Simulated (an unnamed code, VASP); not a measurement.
Two plane-wave programs on Ti

File INCAR:

```
PREC     = Accurate       # precision mode
ENCUT    = 520            # plane-wave cutoff, eV
EDIFF    = 1E-7           # SCF threshold, eV
ISMEAR   = -1             # smearing method
SIGMA    = 0.15           # smearing width, eV
LREAL    = F              # projectors in reciprocal space
LASPH    = T              # aspherical terms in the spheres
NELM     = 80             # most SCF steps
ALGO     = Normal         # electronic algorithm
ISIF     = 2              # what is computed and relaxed
LWAVE    = F              # write WAVECAR
LCHARG   = F              # write CHGCAR
GGA      = PE             # functional
NBANDS   = 12             # bands
```

Contents of KPOINTS:

```
Automatic mesh
0
Gamma
  20 20 20
```

Contents of POSCAR:

```
Ti
1.0
   -1.6435433087      1.6435433087      1.6435433087
    1.6435433087     -1.6435433087      1.6435433087
    1.6435433087      1.6435433087     -1.6435433087
Ti
1
Direct
    0.0000000000      0.0000000000      0.0000000000
```

Input for the unnamed code:

```yaml
crystal:
  lattice:
    - [-1.6435433087, 1.6435433087, 1.6435433087]
    - [1.6435433087, -1.6435433087, 1.6435433087]
    - [1.6435433087, 1.6435433087, -1.6435433087]
  atoms:
    - { symbol: Ti, position: [0.0, 0.0, 0.0] }
basis:
  ecutwfc: 420
kpoints:
  mp_grid: { grid: [20, 20, 20] }
hamiltonian:
  xc: pbe
scf:
  occupations: { method: fermi_dirac, width: 0.15 }
output:
  forces: true
  stress: true
  eigenvalues: true
```

Alike in both runs: task single point; functional PBE; k mesh 20 × 20 × 20; occupations fermi-dirac, width 0.15 eV; no spin polarisation.

|  | VASP | unnamed code |
| --- | --- | --- |
| version | VASP 6.6.1 | unnamed code |
| potentials or method | VASP PAW PBE potentials, release 64 (Ti_sv) | scalar-relativistic, plane waves, PAW |
| plane-wave cutoff (eV) | 520 | 420 |
| valence electrons in the cell | 12 | 12 |

|  | VASP | unnamed code | unnamed code less VASP |
| --- | --- | --- | --- |
| gap on the k mesh at the Fermi level (eV) | none | none | - |
| pressure (GPa) | -2.2 | -2.0 | +0.21 |

A gap of «none» marks a metal or a gap that the smearing closes.

Cost of the runs:

- unnamed code: 2.7 s of wall time on 1 thread of an Intel Xeon Platinum 8259CL (Skylake/Cascade Lake), started by `dft run input.yaml --threads 1 --pin off --max-ram 3072MiB --backend cpu --events-out ev --progress --plain --runs-dir out`.

Each time is that of a single run on a shared host, so it is rough. A run may also have computed things that aren't shown. The unnamed code was a development build.
